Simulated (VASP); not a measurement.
Runs of VASP 6.6.1 on Pt. The structure is that of space group P6_3/mmc (No. 194), or close to it. The cells are those of the table. This isn't the form of Pt at room conditions, which is fcc.

```csv
cell,gap on the mesh (eV),pressure (GPa)
"a = 2.651, b = 2.651, c = 4.622 Å, angles 90.0, 90.0, 120.0°, 2 atoms",none,32.6
"a = 2.651, b = 2.651, c = 4.765 Å, angles 90.0, 90.0, 120.0°, 2 atoms",none,(a)
"a = 2.651, b = 2.651, c = 4.694 Å, angles 90.0, 90.0, 120.0°, 2 atoms",none,26.9
"a = 2.692, b = 2.692, c = 4.765 Å, angles 90.0, 90.0, 120.0°, 2 atoms",none,(b)
"a = 2.651, b = 2.651, c = 4.908 Å, angles 90.0, 90.0, 120.0°, 2 atoms",none,13.7
"a = 2.733, b = 2.733, c = 4.622 Å, angles 90.0, 90.0, 120.0°, 2 atoms",none,9.1
```

Alike in all rows: task single point; level r2SCAN; potentials or basis VASP PAW PBE potentials, release 64 (Pt); no spin polarisation; k mesh 24 × 24 × 12; cutoff (eV) 520; smearing gaussian 0.15 eV.

**Question.** Fill in the values left out.

**Answer.** (a) 21.9; (b) 10.3.

Caveats: the PAW data sets were made with another functional, which shifts forces and pressure a little; spin-orbit coupling is left out, which moves the levels of the heavy elements; the stress differs along the axes, from 28 to 35 GPa (at least some runs); the stress differs along the axes, from 12 to 27 GPa (at least some runs); the stress differs along the axes, from 20 to 30 GPa (at least some runs); the stress differs along the axes, from 6 to 13 GPa (at least some runs); the stress differs along the axes, from 0 to 20 GPa (at least some runs).

A k mesh can miss the band edges, and the runs leave out spin-orbit coupling on Pt.

A gap of «none» marks levels without a gap at the run's occupations.

Timing: 6 timed runs behind this (r2SCAN single point; inputs of 2 atoms) took 13 to 17 min of wall time each (median 15 min), on one MPI rank of Intel Xeon 8259CL. Launch command: `mpirun -np 1 vasp_std > vasp.out`. The hosts were shared with other jobs.
